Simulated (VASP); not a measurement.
TaVN2: single point with PBE

TaVN2:

```
CELL_PARAMETERS angstrom
3.04987 0.00000 0.00000
0.00000 3.04987 0.00000
0.00000 0.00000 4.29606
ATOMIC_POSITIONS crystal
Ta 0.00000 0.00000 0.00000
V 0.50000 0.50000 0.50000
N 0.50000 0.50000 0.00000
N 0.00000 0.00000 0.50000
```

| Property | Result |
| --- | --- |
| Program | VASP 6.6.1 |
| Task | single point |
| Functional | PBE |
| Potentials or basis | VASP PAW PBE potentials, release 64 (Ta_pv, V_sv, N) |
| Cutoff | 520 eV |
| k mesh | 9 × 9 × 6 |
| Occupations | fermi-dirac, width 0.05 eV |
| Spin | collinear spin, ferromagnetic start |
| Starting moments | [0.0, 2.0, 0.0, 0.0] μB |
| Dipole correction | no |
| Further INCAR settings | ALGO = Normal; EDIFF = 1e-07; NBANDS = 29 |

```
Pressure                                              : -0.1 GPa
Net moment                                            : 1.14 μB per cell
Site moments                                          : Ta -0.06; V +1.09; N +0.02 μB
Valence electrons inside the program's atomic spheres : Ta 8.94; V 11.55; N 3.78, 3.74
```

Stress tensor (GPa, compression positive):
```
 0.00  0.00  0.00
 0.00  0.00  0.00
 0.00  0.00 -0.19
```

Levels at points of the mesh, in eV from the Fermi level:
Spin up:
| k point | band 14 | band 15 | band 16 | band 17 | band 18 | band 19 | band 20 | band 21 |
| --- | --- | --- | --- | --- | --- | --- | --- | --- |
| (0.00, 0.00, 0.00) | -2.90 | -2.88 | -2.88 | -1.86 | -1.86 | -1.74 | -0.44 | -0.23 |
| (0.00, 0.00, 0.50) | -4.11 | -4.11 | -4.01 | -2.78 | -0.22 | 0.10 | 0.10 | 1.34 |
Spin down:
```csv
k point,band 15,band 16,band 17,band 18,band 19,band 20
"(0.00, 0.00, 0.00)",-2.86,-2.82,-1.15,-1.15,-1.11,0.10
"(0.00, 0.00, 0.50)",-4.11,-4.02,-2.04,0.44,1.32,1.36
```

It took 2.1 min on 1 thread of Intel(R) Xeon(R) Platinum 8488C (Sapphire Rapids), with other jobs on the host, peak memory 0.24 GiB.

Caveat: spin-orbit coupling is left out, which moves the levels of the heavy elements. With open d or f shells a metallic result of PBE can be an artefact of self-interaction; +U or a hybrid may open a gap.
